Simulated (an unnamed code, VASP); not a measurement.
One calculation of Pt, two programs

File INCAR:

```
ALGO = Fast
EDIFF = 1E-6
ENCUT = 520
GGA = PE
ISIF = 2
ISMEAR = 0
LASPH = T
LCHARG = T
LELF = T
LREAL = F
LVHAR = T
LWAVE = F
NBANDS = 17
NELM = 80
PREC = Accurate
SIGMA = 0.15
```

The input KPOINTS:

```
k-points
0
Gamma
  18 18 10
```

Contents of POSCAR:

```
Pt
1.0
    3.1723205569      0.0000000000      0.0000000000
   -1.5861602785      2.2695171145      0.0000000000
    0.0000000000      0.0000000000      4.7813829983
Pt
2
Direct
    0.6666666667      0.3333333333      0.7500000000
    0.3333333333      0.6666666667      0.2500000000
```

Input for the unnamed code:

```yaml
crystal:
  lattice:
    - [3.1723205569, 0.0, 0.0]
    - [-1.5861602785, 2.2695171145, 0.0]
    - [0.0, 0.0, 4.7813829983]
  atoms:
    - { symbol: Pt, position: [0.6666666667, 0.3333333333, 0.75] }
    - { symbol: Pt, position: [0.3333333333, 0.6666666667, 0.25] }
basis:
  ecutwfc: 420
kpoints:
  mp_grid: { grid: [18, 18, 10] }
hamiltonian:
  xc: pbe
scf:
  occupations: { method: gaussian, width: 0.15 }
output:
  forces: true
  stress: true
  eigenvalues: true
```

Change from the starting cell: normal strain along x +0.1500, normal strain along y -0.0500.

Alike in both runs: task single point; functional PBE; k mesh 18 × 18 × 10; occupations gaussian, width 0.15 eV; no spin polarisation.

|  | VASP | unnamed code |
| --- | --- | --- |
| version | VASP 6.6.1 | unnamed code |
| potentials or method | VASP PAW PBE potentials, release 64 (Pt) | scalar-relativistic, plane waves, PAW |
| plane-wave cutoff (eV) | 520 | 420 |
| valence electrons in the cell | 20 | 36 |

The unnamed code gave:

```
gap on the k mesh at the Fermi level (eV)                     : none
pressure (GPa)                                                : -13.8
traceless stress, the component that is largest in VASP (GPa) : 4.55
rms of the force components (eV/Å)                            : 0.075
```

Task: What did VASP give for the same quantities?

Result: gap on the k mesh at the Fermi level (eV): none; pressure (GPa): -14.2; traceless stress, the component that is largest in VASP (GPa): 4.49; rms of the force components (eV/Å): 0.075.

Atom by atom the forces differ by 0.000 eV/Å (rms over components). A gap of «none» marks a metal or a gap that the smearing closes. The functional is the same, so the differences come from potentials, cutoffs and numerics. VASP's potentials hold 20 valence electrons a cell and the unnamed code's 36, so a difference there can come from the potentials and not from the codes.

Spin-orbit coupling is off throughout.

How long it took:

|  | unnamed code | VASP |
| --- | --- | --- |
| wall time | 8.2 s | not given |
| run on | 1 thread | 1 core |
| processor | Intel Xeon 6975P-C (Granite Rapids) | Intel Xeon Platinum 8259CL (Skylake/Cascade Lake) |
| launch command | `dft run input.yaml --threads 1 --pin off --max-ram 2048MiB --backend cpu --events-out ev --progress --plain --runs-dir out` | `mpirun -np 1 vasp_std > vasp.out` |

Each time is that of a single run on a shared host, so it is rough. A time includes anything else that the run computed. The unnamed code was a development build.
